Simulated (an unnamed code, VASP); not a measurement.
# One calculation of SnGe2, two programs

INCAR

```
SYSTEM = SnGe2
  PREC = Accurate
  ENCUT = 520
  EDIFF = 1E-6
  ISMEAR = 0
  SIGMA = 0.1
  LREAL = .False.
  LASPH = .True.
  NELM = 100
  ALGO = Normal
  ISIF = 2
  LWAVE = .False.
  LCHARG = .True.
  GGA = PE
  LELF = .True.
  LVHAR = .True.
  NBANDS = 51
```

File KPOINTS:

```
regular mesh
0
Gamma
  6 6 6
  0 0 0
```

File POSCAR:

```
SnGe2
1.0
    0.0000000000      4.2570284293      4.1768148066
    2.4452060347      0.0000000000      4.1768148066
    2.4452060347      4.2570284293      0.0000000000
Sn Ge
2 4
Direct
    0.0000000000      0.0000000000      0.0000000000
    0.2500000000      0.2500000000      0.2500000000
    0.6687903742      0.6687903742      0.3312096258
    0.3312096258      0.3312096258      0.6687903742
    0.5812096258      0.5812096258      0.9187903742
    0.9187903742      0.9187903742      0.5812096258
```

Input for the unnamed code:

```yaml
crystal:
  lattice:
    - [0.0, 4.2570284293, 4.1768148066]
    - [2.4452060347, 0.0, 4.1768148066]
    - [2.4452060347, 4.2570284293, 0.0]
  atoms:
    - { symbol: Sn, position: [0.0, 0.0, 0.0] }
    - { symbol: Sn, position: [0.25, 0.25, 0.25] }
    - { symbol: Ge, position: [0.6687903742, 0.6687903742, 0.3312096258] }
    - { symbol: Ge, position: [0.3312096258, 0.3312096258, 0.6687903742] }
    - { symbol: Ge, position: [0.5812096258, 0.5812096258, 0.9187903742] }
    - { symbol: Ge, position: [0.9187903742, 0.9187903742, 0.5812096258] }
basis:
  ecutwfc: 420
kpoints:
  mp_grid: { grid: [6, 6, 6] }
hamiltonian:
  xc: pbe
scf:
  occupations: { method: gaussian, width: 0.1 }
output:
  forces: true
  stress: true
  eigenvalues: true
```

Alike in both runs: task single point; functional PBE; k mesh 6 × 6 × 6; occupations gaussian, width 0.1 eV; no spin polarisation.

|  | VASP | unnamed code |
| --- | --- | --- |
| version | VASP 6.6.1 | unnamed code |
| potentials or method | VASP PAW PBE potentials, release 64 (Sn_d, Ge_d), cutoff 520 eV | scalar-relativistic, plane waves, PAW |
| valence electrons in the cell | 84 | 84 |

```csv
,VASP,unnamed code,unnamed code less VASP
gap on the k mesh at the Fermi level (eV),none,none,-
rms of the force components (eV/Å),0.361,0.362,+0.0005
```

Atom by atom the forces differ by 0.001 eV/Å (rms over components). A gap of «none» marks a metal or a gap that the smearing closes. The functional is the same, so the differences come from potentials, cutoffs and numerics.

Cost of the runs:

- unnamed code: 12 s of wall time on 1 thread of an Arm Neoverse V2, started by `dft run input.yaml --threads 1 --pin off --max-ram 2560MiB --backend cpu --events-out ev --progress --plain --runs-dir out`.

Each time is that of a single run on a host shared with other jobs, which can slow it. A time includes anything else that the run computed. The unnamed code was a development build.
